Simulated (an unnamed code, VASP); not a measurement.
**W: VASP beside the unnamed code**

```
W
1.0
    -1.55737    1.55737    1.63723
     1.55737   -1.55737    1.63723
     1.55737    1.55737   -1.63723
W
1
Direct
  0.00000 0.00000 0.00000
```

Change from the starting cell: strain -0.025 along x and y, +0.025 along z, atoms carried along.

Alike in both runs: task single point; functional PBEsol; k mesh 20 × 20 × 20; occupations gaussian, width 0.15 eV; no spin polarisation.

```csv
,VASP,unnamed code
version,VASP 6.6.1,unnamed code
potentials or method,"VASP PAW PBE potentials, release 64 (W_sv)","scalar-relativistic, plane waves, PAW"
plane-wave cutoff (eV),520,420
valence electrons in the cell,14,14
```

The unnamed code gave:

```
gap on the k mesh at the Fermi level (eV)                     : none
pressure (GPa)                                                : -3.5
traceless stress, the component that is largest in VASP (GPa) : -10.61
```

Q: Estimate VASP's values.

A: gap on the k mesh at the Fermi level (eV): none; pressure (GPa): -2.9; traceless stress, the component that is largest in VASP (GPa): -10.61.

VASP's potentials were made for PBE, not for PBEsol. A gap of «none» marks a metal or a gap that the smearing closes.

Spin-orbit coupling is off throughout.

How long it took:

|  | VASP | unnamed code |
| --- | --- | --- |
| wall time | not given | 3.7 s |
| run on | 1 core | 1 thread |
| processor | Intel Xeon Platinum 8488C (Sapphire Rapids) | Intel Xeon Platinum 8488C (Sapphire Rapids) |
| launch command | `mpirun -np 1 vasp_std > vasp.out` | `dft run input.yaml --threads 1 --pin off --max-ram 2560MiB --backend cpu --events-out ev --progress --plain --runs-dir out` |

Each time is that of a single run on a host shared with other jobs, which can slow it. A time includes anything else that the run computed. The unnamed code was a development build.
